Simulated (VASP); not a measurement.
Runs of VASP 6.6.1 on K. The structure is that of space group Im-3m (No. 229), or close to it. The cells are those of the table. 

```csv
task,cell,k mesh,cutoff (eV),smearing,gap on the mesh (eV),pressure (GPa),relaxed volume (Å³/atom)
single point,"a = 4.535 Å, angles 109.5°, 1 atom",6 × 6 × 6,520,gaussian 0.1 eV,none,0.0,-
single point,"a = 4.526 Å, angles 109.5°, 1 atom",12 × 12 × 12,520,fermi-dirac 0.15 eV,none,0.0,-
relaxation of cell and atoms,"relaxed from a = 4.535 Å, angles 109.5°, 1 atom",12 × 12 × 12,600,gaussian 0.1 eV,none,0.0,71.00
single point,"a = 4.517 Å, angles 109.5°, 1 atom",12 × 12 × 12,520,gaussian 0.1 eV,none,0.0,-
relaxation of cell and atoms,"relaxed from a = 4.517 Å, angles 109.5°, 1 atom",12 × 12 × 12,600,fermi-dirac 0.15 eV,none,0.0,(a)
```

Alike in all rows: level PBEsol; potentials or basis VASP PAW PBE potentials, release 64 (K_sv); no spin polarisation.

Q: Fill in the values left out.

A: (a) 71.39.

Caveats: the PAW data sets were made with another functional, which shifts forces and pressure a little.

A gap of «none» marks levels without a gap at the run's occupations.

Wall-clock times: PBEsol single point (3 runs), 6.9 to 24 s each; PBEsol cell relaxation (2 runs), 64 to 93 s each. They ran on one MPI rank of Intel Xeon 6975P-C (Granite Rapids). Launch command: `mpirun -np 1 vasp_std > vasp.out`. This isn't a like-for-like benchmark. The hosts were shared with other jobs, which can slow a run.
